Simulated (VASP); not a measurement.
# RbPd4N3 (P-4m2) in VASP: single point with PBE

Aim: the single point of RbPd4N3 with PBE.

Everything below comes from runs of VASP 6.6.1. Logs are shortened: lines on timing, memory, paths and dates and some standing lists are left out, and cuts for length are marked.

### 1 The cell of the first run

It takes space group P-4m2 (No. 115, tetragonal). The conventional cell has a = 3.666 Å, b = 3.666 Å, c = 10.853 Å, α = 90.00°, β = 90.00°, γ = 90.00°. Rb (site symmetry -4m2) has 4 Pd at 3.34 Å and 4 Rb at 3.67 Å and 8 N at 4.36 Å within 4.4 Å. Within 2.6 Å of Pd (site symmetry 2mm) lie 2 N at 1.97 Å. Pd (site symmetry 2mm) has 4 N at 2.00 to 2.14 Å within 2.7 Å. Within 2.6 Å of N (site symmetry 2mm) lie 4 Pd at 1.97 to 2.00 Å. Within 2.8 Å of N (site symmetry -4m2) lie 4 Pd at 2.14 Å.

The cell was generated, and may not be a known phase.

### 2 Single point, PBE

Contents of INCAR:

```
SYSTEM = RbPd4N3
  PREC = Accurate
  ENCUT = 600
  EDIFF = 1E-6
  ISMEAR = 0
  SIGMA = 0.15
  LREAL = .FALSE.
  LASPH = .TRUE.
  NELM = 120
  ALGO = Normal
  ISIF = 2
  LWAVE = .FALSE.
  LCHARG = .FALSE.
  GGA = PE
  NBANDS = 42
  GGA_COMPAT = .FALSE.
```

Contents of KPOINTS:

```
Automatic mesh
0
G
  3 3 1
  0 0 0
```

Contents of POSCAR:

```
RbPd4N3
1.0
    3.6662673426      0.0000000000      0.0000000000
    0.0000000000      3.6662673426      0.0000000000
    0.0000000000      0.0000000000     10.8534081601
Rb Pd N
1 4 3
Direct
    0.0000000000      0.0000000000      0.5000000000
    0.5000000000      0.0000000000      0.7571421237
    0.0000000000      0.5000000000      0.2428578763
    0.5000000000      0.0000000000      0.1018985337
    0.0000000000      0.5000000000      0.8981014663
    0.5000000000      0.5000000000      0.1764959387
    0.0000000000      0.0000000000      0.0000000000
    0.5000000000      0.5000000000      0.8235040613
```

Potentials or basis: VASP PAW PBE potentials, release 64 (Rb_sv, Pd, N).

Command:

```sh
$ cat potpaw_PBE.64/Rb_sv/POTCAR potpaw_PBE.64/Pd/POTCAR potpaw_PBE.64/N/POTCAR > POTCAR
$ mpirun -np 1 vasp_std > vasp.out
```

OUTCAR:

```text
SYSTEM = RbPd4N3
   PREC = Accurate
   ENCUT = 600
   EDIFF = 1E-6
   ISMEAR = 0
   LREAL = .FALSE.
   LASPH = .TRUE.
   NELM = 120
   ISIF = 2
   GGA = PE

 ion  position               nearest neighbor table
   1  0.000  0.000  0.500-   2 3.34   3 3.34   3 3.34   2 3.34
   2  0.500  0.000  0.757-   8 1.97   8 1.97   5 3.01   5 3.01   5 3.01   5 3.01   1 3.34   1 3.34

   3  0.000  0.500  0.243-   6 1.97   6 1.97   4 3.01   4 3.01   4 3.01   4 3.01   1 3.34   1 3.34

   4  0.500  0.000  0.102-   6 2.00   6 2.00   7 2.14   7 2.14   3 3.01   3 3.01   3 3.01   3 3.01
                             5 3.41   5 3.41   5 3.41   5 3.41
   5  0.000  0.500  0.898-   8 2.00   8 2.00   7 2.14   7 2.14   2 3.01   2 3.01   2 3.01   2 3.01
                             4 3.41   4 3.41   4 3.41   4 3.41
   6  0.500  0.500  0.176-   3 1.97   3 1.97   4 2.00   4 2.00
   7  0.000  0.000  0.000-   4 2.14   5 2.14   5 2.14   4 2.14
   8  0.500  0.500  0.824-   2 1.97   2 1.97   5 2.00   5 2.00

  LATTYP: Found a simple tetragonal cell.
 ALAT       =     3.6662673426
 C/A-ratio  =     2.9603428081

  Lattice vectors:

 A1 = (   3.6662673426,   0.0000000000,   0.0000000000)
 A2 = (   0.0000000000,   3.6662673426,   0.0000000000)
 A3 = (   0.0000000000,   0.0000000000,  10.8534081601)

Analysis of symmetry for initial positions (statically):
=====================================================================
 Subroutine PRICEL returns:
 Original cell was already a primitive cell.

 Routine SETGRP: Setting up the symmetry group for a
 simple tetragonal supercell.

 Subroutine GETGRP returns: Found  8 space group operations
 (whereof  8 operations were pure point group operations)
 out of a pool of 16 trial point group operations.

The static configuration has the point symmetry D_2d.

Analysis of symmetry for dynamics (positions and initial velocities):
=====================================================================
 Subroutine PRICEL returns:
 Original cell was already a primitive cell.

 Routine SETGRP: Setting up the symmetry group for a
 simple tetragonal supercell.

 Subroutine GETGRP returns: Found  8 space group operations
 (whereof  8 operations were pure point group operations)
 out of a pool of 16 trial point group operations.

The dynamic configuration has the point symmetry D_2d.

 Subroutine INISYM returns: Found  8 space group operations
 (whereof  8 operations are pure point group operations),
 and found     1 'primitive' translations

----------------------------------------------------------------------------------------

                                     Primitive cell

  volume of cell :     145.8863

  direct lattice vectors                    reciprocal lattice vectors
     3.666267343  0.000000000  0.000000000     0.272756978  0.000000000  0.000000000
     0.000000000  3.666267343  0.000000000     0.000000000  0.272756978  0.000000000
     0.000000000  0.000000000 10.853408160     0.000000000  0.000000000  0.092136957

  length of vectors
     3.666267343  3.666267343 10.853408160     0.272756978  0.272756978  0.092136957

  position of ions in fractional coordinates (direct lattice)
     0.000000000  0.000000000  0.500000000
     0.500000000  0.000000000  0.757142124
     0.000000000  0.500000000  0.242857876
     0.500000000  0.000000000  0.101898534
     0.000000000  0.500000000  0.898101466
     0.500000000  0.500000000  0.176495939
     0.000000000  0.000000000  0.000000000
     0.500000000  0.500000000  0.823504061

  ion indices of the primitive-cell ions
   primitive index   ion index
                 1           1
                 2           2
                 3           3
                 4           4
                 5           5
                 6           6
                 7           7
                 8           8

----------------------------------------------------------------------------------------

 KPOINTS: Automatic mesh

Automatic generation of k-mesh.
 Grid dimensions read from file:
 generate k-points for:    3    3    1

 Generating k-lattice:

  Cartesian coordinates                     Fractional coordinates (reciprocal lattice)
     0.090918993  0.000000000  0.000000000     0.333333333  0.000000000  0.000000000
     0.000000000  0.090918993  0.000000000     0.000000000  0.333333333  0.000000000
     0.000000000  0.000000000  0.092136957     0.000000000  0.000000000  1.000000000

  Length of vectors
     0.090918993  0.090918993  0.092136957

  Shift w.r.t. Gamma in fractional coordinates (k-lattice)
     0.000000000  0.000000000  0.000000000

 Subroutine IBZKPT returns following result:
 ===========================================

 Found      3 irreducible k-points:

 Following reciprocal coordinates:
            Coordinates               Weight
  0.000000  0.000000  0.000000      1.000000
  0.333333  0.000000  0.000000      4.000000
  0.333333  0.333333  0.000000      4.000000
   k-points           NKPTS =      3   k-points in BZ     NKDIM =      3   number of bands    NBANDS=     42
   number of dos      NEDOS =    301   number of ions     NIONS =      8
   total plane-waves  NPLWV =  81000
   dimension x,y,z NGX =    30 NGY =   30 NGZ =   90
   dimension x,y,z NGXF=    60 NGYF=   60 NGZF=  180
   ions per type =               1   4   3
   NGX,Y,Z   is equivalent  to a cutoff of  13.60, 13.60, 13.79 a.u.
   NGXF,Y,Z  is equivalent  to a cutoff of  27.21, 27.21, 27.57 a.u.
 SYSTEM =  RbPd4N3
   PREC   = accura    normal or accurate (medium, high low for compatibility)
   ISTART =      0    job   : 0-new  1-cont  2-samecut
   ICHARG =      2    charge: 1-file 2-atom 10-const
   ISPIN  =      1    spin polarized calculation?
   LNONCOLLINEAR =      F non collinear calculations
   LSORBIT =      F    spin-orbit coupling
   LASPH  =      T    aspherical Exc in radial PAW
   ENCUT  =  600.0 eV  44.10 Ry    6.64 a.u.   7.32  7.32 21.68*2*pi/ulx,y,z
   NELM   =    120;   NELMIN=  2; NELMDL= -5     # of ELM steps
   EDIFF  = 0.1E-05   stopping-criterion for ELM
   LREAL  =      F    real-space projection
[... 7 lines left out ...]
   TEBEG  =    0.0;   TEEND  =   0.0 temperature during run
   PSTRESS=    0.0 pullay stress
   NELECT =      64.0000    total number of electrons
   NUPDOWN=      -1.0000    fix difference up-down
   EMIN   =  10.00;   EMAX   =-10.00  energy-range for DOS
   EFERMI =   0.00;   METHOD = LEGACY
   ISMEAR =     0;   SIGMA  =   0.15  broadening in eV -4-tet -1-fermi 0-gaus
   EFERMI_NEDOS =   21; number of points for ismear=-14 and -15
   IALGO  =     38    algorithm
   IMIX   =      4    mixing-type and parameters
     AMIX     =   0.40;   BMIX     =  1.00
     AMIX_MAG =   1.60;   BMIX_MAG =  1.00
  volume/ion in A,a.u.               =      18.24       123.06
  Fermi-wavevector in a.u.,A,eV,Ry     =   1.243932  2.350691 21.053209  1.547367
  Thomas-Fermi vector in A             =   2.378221
   LORBIT       =      0    0 simple, 1 ext, 2 COOP (PROOUT), +10 PAW based schemes
   GGA     = PE    functional components
   LHFCALC =     F    Hartree Fock is set to
   AEXX    =    0.0000 exact exchange contribution
   IVDW    =     0    specifies the selected vdW correction
   LEPSILON=     F    determine dielectric tensor
   LRPA    =     F    only Hartree local field effects (RPA)
 non-spin polarized calculation
 Gauss-broadening in eV      SIGMA  =   0.15
  energy-cutoff  :      600.00
  volume of cell :      145.89
 maximum number of plane-waves:      4875
 NGX is ok and might be reduce to    30

 number of electron      64.0000006 magnetization

 Free energy of the ion-electron system (eV)
  ---------------------------------------------------
  ext. energy  EPLUGINS =         0.00000000
  ---------------------------------------------------
  free energy    TOTEN  =       -41.50120228 eV

  energy without entropy =      -41.46696188  energy(sigma->0) =      -41.48408208

 E-fermi :   5.3099     XC(G=0): -10.1065

 val. band max:        4.8330968091   @ k =   0.3333   0.0000   0.0000
 cond. band min:       5.3910503657   @ k =   0.3333   0.3333   0.0000
 fundamental gap:      0.5579535567
 Fermi energy:         5.3098798090

 k-point     1 :       0.0000    0.0000    0.0000
  band No.  band energies     occupation
      1     -23.3359      2.00000
      2     -10.7963      2.00000
      3     -10.6460      2.00000
      4      -9.2487      2.00000
      5      -7.3848      2.00000
      6      -7.1363      2.00000
[... 34 lines left out ...]
     41       9.7342      0.00000
     42      10.9288      0.00000

 k-point     2 :       0.3333    0.0000    0.0000
  band No.  band energies     occupation
      1     -23.2813      2.00000
      2     -10.4393      2.00000
      3     -10.3363      2.00000
      4      -9.1682      2.00000
      5      -7.7853      2.00000
      6      -7.2904      2.00000
[... 34 lines left out ...]
     41       9.5609      0.00000
     42      10.5717      0.00000

 k-point     3 :       0.3333    0.3333    0.0000
  band No.  band energies     occupation
      1     -23.2284      2.00000
      2     -10.0708      2.00000
      3     -10.0373      2.00000
      4      -9.0354      2.00000
      5      -7.7036      2.00000
      6      -7.6753      2.00000
[... 34 lines left out ...]
     41      10.1216      0.00000
     42      10.3830      0.00000

------------------------ aborting loop because EDIFF is reached ----------------------------------------

  FORCE on cell =-STRESS in cart. coord.  units (eV):
  Direction    XX          YY          ZZ          XY          YZ          ZX
  --------------------------------------------------------------------------------------
  -------------------------------------------------------------------------------------
  Total       -0.0321985     -0.0321985     -0.0815258      0.0000000      0.0000000      0.0000000
  in kB       -0.3536156     -0.3536156     -0.8953467      0.0000000      0.0000000      0.0000000
  external PRESSURE =      -0.5341926 kB  Pullay stress =       0.0000000 kB

 VOLUME and BASIS-vectors are now :
 -----------------------------------------------------------------------------
  energy-cutoff  :      600.00
  volume of cell :      145.89
      direct lattice vectors                 reciprocal lattice vectors
     3.666267343  0.000000000  0.000000000     0.272756978  0.000000000  0.000000000
     0.000000000  3.666267343  0.000000000     0.000000000  0.272756978  0.000000000
     0.000000000  0.000000000 10.853408160     0.000000000  0.000000000  0.092136957

 POSITION                                       TOTAL-FORCE (eV/Angst)
 -----------------------------------------------------------------------------------
      0.00000      0.00000      5.42670         0.000000     -0.000000      0.000000
      1.83313      0.00000      8.21757         0.000000     -0.000000     -0.020781
      0.00000      1.83313      2.63584         0.000000     -0.000000      0.020781
      1.83313      0.00000      1.10595        -0.000000     -0.000000     -0.005670
      0.00000      1.83313      9.74746         0.000000     -0.000000      0.005670
      1.83313      1.83313      1.91558        -0.000000      0.000000     -0.009788
      0.00000      0.00000      0.00000         0.000000     -0.000000      0.000000
      1.83313      1.83313      8.93783         0.000000      0.000000      0.009788
 -----------------------------------------------------------------------------------
    total drift:                                0.000000     -0.000000     -0.000000

  FREE ENERGIE OF THE ION-ELECTRON SYSTEM (eV)
  ---------------------------------------------------
  free  energy   TOTEN  =       -41.5012022846 eV

  energy  without entropy=      -41.4669618783  energy(sigma->0) =      -41.48408208
```

Wall time 50 s (1 thread of Intel Xeon 8481C, shared host); peak memory 0.27 GiB.

What came out:

| Item | Value |
| --- | --- |
| Free energy | -41.5012 eV |
| Pressure | -0.1 GPa |
| Largest force | 0.021 eV/Å |
| Band gap on the k mesh | zero (bands 32 and 33 overlap by 0.80 eV) |

Forces on the atoms (eV/Å):
```
Rb   0.000  0.000  0.000
Pd   0.000  0.000 -0.021
Pd   0.000  0.000  0.021
Pd   0.000  0.000 -0.006
Pd   0.000  0.000  0.006
N    0.000  0.000 -0.010
N    0.000  0.000  0.000
N    0.000  0.000  0.010
```

Caveat: the k points lie up to 0.58 Å⁻¹ apart, too coarse for converged energies and pressures of a metal.

The gap in the log of VASP goes by the Fermi energy; the results here count the filled bands.